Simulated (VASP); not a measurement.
Input of a VASP 6.6.1 run:

Contents of INCAR:

```
SYSTEM = AlCo
  PREC = Accurate
  ENCUT = 520
  EDIFF = 1E-7
  ISMEAR = 0
  SIGMA = 0.15
  LREAL = .False.
  LASPH = .True.
  NELM = 80
  ALGO = Fast
  ISIF = 2
  LWAVE = .False.
  LCHARG = .False.
  GGA = PS
  NBANDS = 13
```

The input KPOINTS:

```
regular mesh
0
Gamma
  24 24 24
  0 0 0
```

The input POSCAR:

```
AlCo
1.0
    2.5147644280      0.0000000000      0.0000000000
    0.0000000000      2.5147644280      0.0000000000
    0.0000000000      0.0000000000      3.5558769012
Al Co
1 1
Direct
    0.0000000000      0.0000000000      0.0000000000
    0.5000000000      0.5000000000      0.5000000000
```

Potentials or basis: VASP PAW PBE potentials, release 64 (Al, Co).

Command:

```bash
$ cat potpaw_PBE.64/Al/POTCAR potpaw_PBE.64/Co/POTCAR > POTCAR
$ mpirun -np 1 vasp_std > vasp.out
```

**Question.** What does it give for the band gap on the k mesh?

**Answer.** Zero (bands 6 and 7 overlap by 3.02 eV).

**Question.** What does it give for the pressure?

**Answer.** 7.2 GPa.

Stress tensor (GPa, compression positive):
```
 17.45   0.00   0.00
  0.00  17.45   0.00
  0.00   0.00 -13.33
```

Caveat: the cell stands under pressure; the PAW data sets were made with another functional, which shifts forces and pressure a little; the run has no spin polarisation. Spin polarisation is off, so any magnetic state and its effect on volume and gap are missing.

Time and hardware: the PBEsol single point behind this (2 atoms in its input) needed 2.6 min of wall time on one MPI rank of Intel Xeon 6975P-C (Granite Rapids). The host was shared, so the time is rough.
